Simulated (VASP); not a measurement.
# ThSi3 (Pm-3m) in VASP: notebook

The runs below take ThSi3 through single point, with PBE.

Program: VASP 6.6.1. These are calculated values, not measurements. Logs are shortened: lines on timing, memory, paths and dates and some standing lists are left out, and cuts for length are marked.

### Step 1. The cell of the first run

It takes space group Pm-3m (No. 221, cubic). The conventional cell has a = 4.266 Å, b = 4.266 Å, c = 4.266 Å, α = 90.00°, β = 90.00°, γ = 90.00°. Th (site symmetry m-3m) has 12 Si at 3.02 Å within 4.0 Å. Within 4.0 Å of Si (site symmetry 4/mmm) lie 4 Th at 3.02 Å and 8 Si at 3.02 Å.

### Step 2. Single point, PBE

Input file INCAR:

```
SYSTEM = ThSi3
PREC = Accurate
ENCUT = 500
EDIFF = 1E-6
ISMEAR = 0
SIGMA = 0.1
LREAL = .FALSE.
LASPH = .TRUE.
NELM = 200
ALGO = Normal
ISIF = 2
LWAVE = .FALSE.
LCHARG = .TRUE.
GGA = PE
LELF = .TRUE.
LVHAR = .TRUE.
NBANDS = 20
GGA_COMPAT = .FALSE.
LMAXMIX = 6
```

Input file KPOINTS:

```
Automatic mesh
0
G
  4 4 4
  0 0 0
```

Input file POSCAR:

```
ThSi3
1.0
    4.2662668796      0.0000000000      0.0000000000
    0.0000000000      4.2662668796      0.0000000000
    0.0000000000      0.0000000000      4.2662668796
Th Si
1 3
Direct
    0.0000000000      0.0000000000      0.0000000000
    0.0000000000      0.5000000000      0.5000000000
    0.5000000000      0.5000000000      0.0000000000
    0.5000000000      0.0000000000      0.5000000000
```

Potentials or basis: VASP PAW PBE potentials, release 64 (Th, Si).

Run with:

```
$ cat potpaw_PBE.64/Th/POTCAR potpaw_PBE.64/Si/POTCAR > POTCAR
$ mpirun -np 1 vasp_std > vasp.out
```

OUTCAR:

```text
SYSTEM = ThSi3
   PREC = Accurate
   ENCUT = 500
   EDIFF = 1E-6
   ISMEAR = 0
   LREAL = .FALSE.
   LASPH = .TRUE.
   NELM = 200
   ISIF = 2
   GGA = PE

 ion  position               nearest neighbor table
   1  0.000  0.000  0.000-   2 3.02   3 3.02   4 3.02   2 3.02   4 3.02   2 3.02   3 3.02   2 3.02
                             3 3.02   4 3.02   4 3.02   3 3.02
   2  0.000  0.500  0.500-   1 3.02   3 3.02   4 3.02   1 3.02   3 3.02   1 3.02   4 3.02   1 3.02
                             3 3.02   4 3.02   3 3.02   4 3.02
   3  0.500  0.500  0.000-   1 3.02   2 3.02   4 3.02   2 3.02   4 3.02   1 3.02   4 3.02   4 3.02
                             1 3.02   2 3.02   2 3.02   1 3.02
   4  0.500  0.000  0.500-   1 3.02   2 3.02   3 3.02   1 3.02   3 3.02   2 3.02   3 3.02   3 3.02
                             1 3.02   2 3.02   1 3.02   2 3.02

  LATTYP: Found a simple cubic cell.
 ALAT       =     4.2662668796

  Lattice vectors:

 A1 = (   4.2662668796,   0.0000000000,   0.0000000000)
 A2 = (   0.0000000000,   4.2662668796,   0.0000000000)
 A3 = (   0.0000000000,   0.0000000000,   4.2662668796)

Analysis of symmetry for initial positions (statically):
=====================================================================
 Subroutine PRICEL returns:
 Original cell was already a primitive cell.

 Routine SETGRP: Setting up the symmetry group for a
 simple cubic supercell.

 Subroutine GETGRP returns: Found 48 space group operations
 (whereof 48 operations were pure point group operations)
 out of a pool of 48 trial point group operations.

The static configuration has the point symmetry O_h .

Analysis of symmetry for dynamics (positions and initial velocities):
=====================================================================
 Subroutine PRICEL returns:
 Original cell was already a primitive cell.

 Routine SETGRP: Setting up the symmetry group for a
 simple cubic supercell.

 Subroutine GETGRP returns: Found 48 space group operations
 (whereof 48 operations were pure point group operations)
 out of a pool of 48 trial point group operations.

The dynamic configuration has the point symmetry O_h .

 Subroutine INISYM returns: Found 48 space group operations
 (whereof 48 operations are pure point group operations),
 and found     1 'primitive' translations

----------------------------------------------------------------------------------------

                                     Primitive cell

  volume of cell :      77.6505

  direct lattice vectors                    reciprocal lattice vectors
     4.266266880  0.000000000  0.000000000     0.234396963  0.000000000  0.000000000
[... 80 lines left out ...]
   NFREE  =      0    steps in history (QN), initial steepest desc. (CG)
   ISIF   =      2    stress and relaxation
   ISYM   =      2    0-nonsym 1-usesym 2-fastsym
   POTIM  = 0.5000    time-step for ionic-motion
   TEBEG  =    0.0;   TEEND  =   0.0 temperature during run
   PSTRESS=    0.0 pullay stress
   NELECT =      24.0000    total number of electrons
   NUPDOWN=      -1.0000    fix difference up-down
   EMIN   =  10.00;   EMAX   =-10.00  energy-range for DOS
   EFERMI =   0.00;   METHOD = LEGACY
   ISMEAR =     0;   SIGMA  =   0.10  broadening in eV -4-tet -1-fermi 0-gaus
   EFERMI_NEDOS =   21; number of points for ismear=-14 and -15
   IALGO  =     38    algorithm
   IMIX   =      4    mixing-type and parameters
     AMIX     =   0.40;   BMIX     =  1.00
     AMIX_MAG =   1.60;   BMIX_MAG =  1.00
  volume/ion in A,a.u.               =      19.41       131.00
  Fermi-wavevector in a.u.,A,eV,Ry     =   1.106872  2.091684 16.669377  1.225165
  Thomas-Fermi vector in A             =   2.243378
   LORBIT       =      0    0 simple, 1 ext, 2 COOP (PROOUT), +10 PAW based schemes
   GGA     = PE    functional components
   LHFCALC =     F    Hartree Fock is set to
   AEXX    =    0.0000 exact exchange contribution
   IVDW    =     0    specifies the selected vdW correction
   LEPSILON=     F    determine dielectric tensor
   LRPA    =     F    only Hartree local field effects (RPA)
 non-spin polarized calculation
 Gauss-broadening in eV      SIGMA  =   0.10
  energy-cutoff  :      500.00
  volume of cell :       77.65
 maximum number of plane-waves:      2000
 NGX is ok and might be reduce to    32
   NGX = 15   NGY = 15   NGZ = 15

 number of electron      24.0000001 magnetization

 Free energy of the ion-electron system (eV)
  ---------------------------------------------------
  ext. energy  EPLUGINS =         0.00000000
  ---------------------------------------------------
  free energy    TOTEN  =       -24.79330983 eV

  energy without entropy =      -24.76851726  energy(sigma->0) =      -24.78091354

 E-fermi :   8.5246     XC(G=0): -10.9430

 val. band max:        8.4829838639   @ k =   0.2500   0.2500   0.0000
 cond. band min:       8.6027697142   @ k =   0.0000   0.0000   0.0000
 fundamental gap:      0.1197858503
 Fermi energy:         8.5245914321

 k-point     1 :       0.0000    0.0000    0.0000
  band No.  band energies     occupation
      1     -30.3297      2.00000
      2      -8.5010      2.00000
      3      -8.5010      2.00000
      4      -8.5010      2.00000
      5      -2.7660      2.00000
      6       2.7441      2.00000
[... 219 lines left out ...]
     19      11.9538      0.00000
     20      12.6566      0.00000

------------------------ aborting loop because EDIFF is reached ----------------------------------------

  FORCE on cell =-STRESS in cart. coord.  units (eV):
  Direction    XX          YY          ZZ          XY          YZ          ZX
  --------------------------------------------------------------------------------------
  -------------------------------------------------------------------------------------
  Total       -0.3866082     -0.3866082     -0.3866082      0.0000000     -0.0000000      0.0000000
  in kB       -7.9769639     -7.9769639     -7.9769639      0.0000000     -0.0000000      0.0000000
  external PRESSURE =      -7.9769639 kB  Pullay stress =       0.0000000 kB

 VOLUME and BASIS-vectors are now :
 -----------------------------------------------------------------------------
  energy-cutoff  :      500.00
  volume of cell :       77.65
      direct lattice vectors                 reciprocal lattice vectors
     4.266266880  0.000000000  0.000000000     0.234396963  0.000000000  0.000000000
     0.000000000  4.266266880  0.000000000     0.000000000  0.234396963  0.000000000
     0.000000000  0.000000000  4.266266880     0.000000000  0.000000000  0.234396963

 POSITION                                       TOTAL-FORCE (eV/Angst)
 -----------------------------------------------------------------------------------
      0.00000      0.00000      0.00000         0.000000      0.000000      0.000000
      0.00000      2.13313      2.13313         0.000000      0.000000      0.000000
      2.13313      2.13313      0.00000         0.000000      0.000000      0.000000
      2.13313      0.00000      2.13313         0.000000      0.000000      0.000000
 -----------------------------------------------------------------------------------
    total drift:                               -0.000000      0.000000     -0.000000

  FREE ENERGIE OF THE ION-ELECTRON SYSTEM (eV)
  ---------------------------------------------------
  free  energy   TOTEN  =       -24.7933098261 eV

  energy  without entropy=      -24.7685172604  energy(sigma->0) =      -24.78091354
```

Wall time 19 s (1 thread of Intel Xeon 8259CL, shared host); peak memory 0.19 GiB.

Results:

```yaml
Free_energy: -24.7933 eV
Pressure: -0.8 GPa
Band_gap_on_the_k_mesh: zero (bands 12 and 13 overlap by 2.82 eV)
```

Caveat: the k points lie up to 0.37 Å⁻¹ apart, too coarse for converged energies and pressures of a metal; spin-orbit coupling is left out, which moves the levels of the heavy elements.

### Step 3. Single point, PBE

This run uses another cell than the first one, of 19.24 Å³/atom.

Input file INCAR:

```
  PREC = Accurate
  ENCUT = 500
  EDIFF = 1E-6
  ISMEAR = 0
  SIGMA = 0.1
  LREAL = F
  LASPH = T
  NELM = 200
  ALGO = Normal
  ISIF = 2
  LWAVE = F
  LCHARG = F
  GGA = PE
  NBANDS = 20
  GGA_COMPAT = F
  LMAXMIX = 6
```

Input file KPOINTS:

```
Automatic mesh
0
Gamma
  4 4 4
```

Input file POSCAR:

```
ThSi3
1.0
    4.2537004142      0.0000000000      0.0000000000
    0.0000000000      4.2537004142      0.0000000000
    0.0000000000      0.0000000000      4.2537004142
Th Si
1 3
Direct
    0.0000000000      0.0000000000      0.0000000000
    0.0000000000      0.5000000000      0.5000000000
    0.5000000000      0.5000000000      0.0000000000
    0.5000000000      0.0000000000      0.5000000000
```

Potentials or basis: VASP PAW PBE potentials, release 64 (Th, Si).

Run with:

```
$ cat potpaw_PBE.64/Th/POTCAR potpaw_PBE.64/Si/POTCAR > POTCAR
$ mpirun -np 1 vasp_std > vasp.out
```

It took 18 s on 1 thread of Intel Xeon 8259CL, shared host; peak memory 0.18 GiB.

Results (log left out):

```
Free energy            : -24.7948 eV
Pressure               : 0.1 GPa
Band gap on the k mesh : zero (bands 12 and 13 overlap by 2.84 eV)
```

Levels at points of the mesh, in eV from the Fermi level:
```
           k point  band 8  band 9  band 10  band 11  band 12  band 13  band 14  band 15  band 16  band 17
(0.00, 0.00, 0.00)   -2.79   -2.79    -2.79     0.07     0.07     0.07     1.19     1.19     1.19     1.79
(0.50, 0.00, 0.00)   -3.62   -3.62    -3.24    -0.61    -0.61     0.23     0.83     1.90     2.39     3.06
(0.50, 0.50, 0.00)   -5.26   -2.43    -2.43    -1.08    -0.82     0.13     0.13     2.61     2.61     2.82
(0.50, 0.50, 0.50)   -5.63   -2.26    -2.26    -2.26     2.22     2.22     2.22     2.32     2.93     2.93
```

Caveat: the k points lie up to 0.37 Å⁻¹ apart, too coarse for converged energies and pressures of a metal; spin-orbit coupling is left out, which moves the levels of the heavy elements.

### Step 4. Single point, PBE

This run uses another cell than the first one, of 23.83 Å³/atom.

Input file INCAR:

```
SYSTEM = ThSi3
ALGO     = Normal         ! electronic algorithm
EDIFF    = 1E-6           ! SCF threshold, eV
ENCUT    = 500            ! plane-wave cutoff, eV
GGA      = PE             ! functional
GGA_COMPAT= .FALSE.      
ISIF     = 2              ! what is computed and relaxed
ISMEAR   = 0              ! smearing method
LASPH    = .TRUE.         ! aspherical terms in the spheres
LCHARG   = .FALSE.        ! write CHGCAR
LMAXMIX  = 6              ! l up to which the mixer works
LREAL    = .FALSE.        ! projectors in reciprocal space
LWAVE    = .FALSE.        ! write WAVECAR
NBANDS   = 20             ! bands
NELM     = 200            ! most SCF steps
PREC     = Accurate       ! precision mode
SIGMA    = 0.1            ! smearing width, eV
```

Input file KPOINTS:

```
k-points
0
G
  4 4 4
  0 0 0
```

Input file POSCAR:

```
ThSi3
1.0
    4.5682501716      0.0000000000      0.0000000000
    0.0000000000      4.5682501716      0.0000000000
    0.0000000000      0.0000000000      4.5682501716
Th Si
1 3
Direct
    0.0000000000      0.0000000000      0.0000000000
    0.0000000000      0.5000000000      0.5000000000
    0.5000000000      0.5000000000      0.0000000000
    0.5000000000      0.0000000000      0.5000000000
```

Potentials or basis: VASP PAW PBE potentials, release 64 (Th, Si).

Run with:

```
$ cat potpaw_PBE.64/Th/POTCAR potpaw_PBE.64/Si/POTCAR > POTCAR
$ mpirun -np 1 vasp_std > vasp.out
```

OUTCAR:

```text
SYSTEM = ThSi3
   EDIFF = 1E-6
   ENCUT = 500
   GGA = PE
   ISIF = 2
   ISMEAR = 0
   LASPH = .TRUE.
   LREAL = .FALSE.
   NELM = 200
   PREC = Accurate

 ion  position               nearest neighbor table
   1  0.000  0.000  0.000-   2 3.23   3 3.23   4 3.23   2 3.23   4 3.23   2 3.23   3 3.23   2 3.23
                             3 3.23   4 3.23   4 3.23   3 3.23
   2  0.000  0.500  0.500-   1 3.23   1 3.23   1 3.23   1 3.23
   3  0.500  0.500  0.000-   1 3.23   1 3.23   1 3.23   1 3.23
   4  0.500  0.000  0.500-   1 3.23   1 3.23   1 3.23   1 3.23

  LATTYP: Found a simple cubic cell.
 ALAT       =     4.5682501716

  Lattice vectors:

 A1 = (   4.5682501716,   0.0000000000,   0.0000000000)
 A2 = (   0.0000000000,   4.5682501716,   0.0000000000)
 A3 = (   0.0000000000,   0.0000000000,   4.5682501716)

Analysis of symmetry for initial positions (statically):
=====================================================================
 Subroutine PRICEL returns:
 Original cell was already a primitive cell.

 Routine SETGRP: Setting up the symmetry group for a
[... 155 lines left out ...]

  energy without entropy =      -23.82938167  energy(sigma->0) =      -23.84291803

 E-fermi :   6.3301     XC(G=0): -10.0897

 val. band max:        6.3007245623   @ k =   0.2500   0.2500   0.2500
 cond. band min:       6.4050174662   @ k =   0.5000   0.2500   0.2500
 fundamental gap:      0.1042929040
 Fermi energy:         6.3301319592

 k-point     1 :       0.0000    0.0000    0.0000
  band No.  band energies     occupation
      1     -33.1773      2.00000
      2     -11.0834      2.00000
      3     -11.0834      2.00000
      4     -11.0834      2.00000
      5      -3.6862      2.00000
      6       0.8948      2.00000
[... 219 lines left out ...]
     19       9.0647      0.00000
     20       9.8163      0.00000

------------------------ aborting loop because EDIFF is reached ----------------------------------------

  FORCE on cell =-STRESS in cart. coord.  units (eV):
  Direction    XX          YY          ZZ          XY          YZ          ZX
  --------------------------------------------------------------------------------------
  -------------------------------------------------------------------------------------
  Total       -8.1174318     -8.1174318     -8.1174318     -0.0000000     -0.0000000      0.0000000
  in kB     -136.4204866   -136.4204866   -136.4204866     -0.0000000     -0.0000000      0.0000000
  external PRESSURE =    -136.4204866 kB  Pullay stress =       0.0000000 kB

 VOLUME and BASIS-vectors are now :
 -----------------------------------------------------------------------------
  energy-cutoff  :      500.00
  volume of cell :       95.33
      direct lattice vectors                 reciprocal lattice vectors
     4.568250172  0.000000000  0.000000000     0.218902197  0.000000000  0.000000000
     0.000000000  4.568250172  0.000000000     0.000000000  0.218902197  0.000000000
     0.000000000  0.000000000  4.568250172     0.000000000  0.000000000  0.218902197

 POSITION                                       TOTAL-FORCE (eV/Angst)
 -----------------------------------------------------------------------------------
      0.00000      0.00000      0.00000         0.000000      0.000000      0.000000
      0.00000      2.28413      2.28413         0.000000      0.000000      0.000000
      2.28413      2.28413      0.00000         0.000000      0.000000      0.000000
      2.28413      0.00000      2.28413         0.000000      0.000000      0.000000
 -----------------------------------------------------------------------------------
    total drift:                               -0.000000     -0.000000     -0.000000

  FREE ENERGIE OF THE ION-ELECTRON SYSTEM (eV)
  ---------------------------------------------------
  free  energy   TOTEN  =       -23.8564543810 eV

  energy  without entropy=      -23.8293816710  energy(sigma->0) =      -23.84291803
```

OSZICAR:

```text
N       E                     dE             d eps       ncg     rms          rms(c)
DAV:   1     0.142690944081E+03    0.14269E+03   -0.95785E+03   400   0.103E+03
DAV:   2    -0.558224656104E+01   -0.14827E+03   -0.14444E+03   480   0.210E+02
DAV:   3    -0.241934967307E+02   -0.18611E+02   -0.17934E+02   628   0.647E+01
DAV:   4    -0.248918012052E+02   -0.69830E+00   -0.69687E+00   688   0.142E+01
DAV:   5    -0.248990936513E+02   -0.72924E-02   -0.72861E-02   600   0.142E+00    0.261E+01
DAV:   6    -0.239681920068E+02    0.93090E+00   -0.25300E+00   584   0.735E+00    0.180E+01
DAV:   7    -0.238923878006E+02    0.75804E-01   -0.14468E+00   668   0.600E+00    0.651E+00
DAV:   8    -0.238906677815E+02    0.17200E-02   -0.76818E-01   588   0.428E+00    0.166E+00
DAV:   9    -0.238620975975E+02    0.28570E-01   -0.33755E-01   584   0.252E+00    0.913E-01
DAV:  10    -0.238563772173E+02    0.57204E-02   -0.32934E-02   556   0.101E+00    0.578E-01
DAV:  11    -0.238564868910E+02   -0.10967E-03   -0.99086E-04   600   0.182E-01    0.187E-01
DAV:  12    -0.238564518531E+02    0.35038E-04   -0.28937E-04   612   0.697E-02    0.193E-01
DAV:  13    -0.238564550362E+02   -0.31831E-05   -0.22597E-05   576   0.297E-02    0.229E-02
DAV:  14    -0.238564543810E+02    0.65520E-06   -0.16940E-06   476   0.822E-03
   1 F= -.23856454E+02 E0= -.23842918E+02  d E =-.270727E-01
```

It took 25 s on 1 thread of Intel Xeon 8259CL, shared host; peak memory 0.21 GiB.

What came out:

* Free energy: -23.8565 eV
* Pressure: -13.6 GPa
* Band gap on the k mesh: zero (bands 12 and 13 overlap by 2.05 eV)

Levels at points of the mesh, in eV from the Fermi level:
```tsv
k point	band 8	band 9	band 10	band 11	band 12	band 13	band 14	band 15	band 16	band 17
(0.00, 0.00, 0.00)	-2.30	-2.30	-2.30	0.27	0.27	0.27	1.38	1.38	1.38	1.93
(0.50, 0.00, 0.00)	-2.73	-2.73	-2.35	-0.41	-0.41	0.12	0.43	1.84	2.14	2.45
(0.50, 0.50, 0.00)	-4.35	-1.77	-1.77	-0.69	-0.46	0.12	0.12	2.19	2.19	2.34
(0.50, 0.50, 0.50)	-4.30	-2.26	-2.26	-2.26	1.71	1.84	1.84	1.84	2.38	2.38
```

Caveat: the cell stands under tension; spin-orbit coupling is left out, which moves the levels of the heavy elements.

### Step 5. Summary

| cell | gap on the mesh (eV) | pressure (GPa) |
| --- | --- | --- |
| a = 4.266 Å, 4 atoms | none | -0.8 |
| a = 4.254 Å, 4 atoms | none | 0.1 |
| a = 4.568 Å, 4 atoms | none | -13.6 |

Alike in all rows: task single point; level PBE; potentials or basis VASP PAW PBE potentials, release 64 (Th, Si); no spin polarisation; k mesh 4 × 4 × 4; cutoff (eV) 500; smearing gaussian 0.1 eV.

Caveats: some runs use coarse meshes; spin-orbit coupling is left out, which moves the levels of the heavy elements; the cell stands under tension (at least some runs).

Absolute energies hang on the potentials; compare differences alone.

The gap in the log of VASP goes by the Fermi energy; the results here count the filled bands.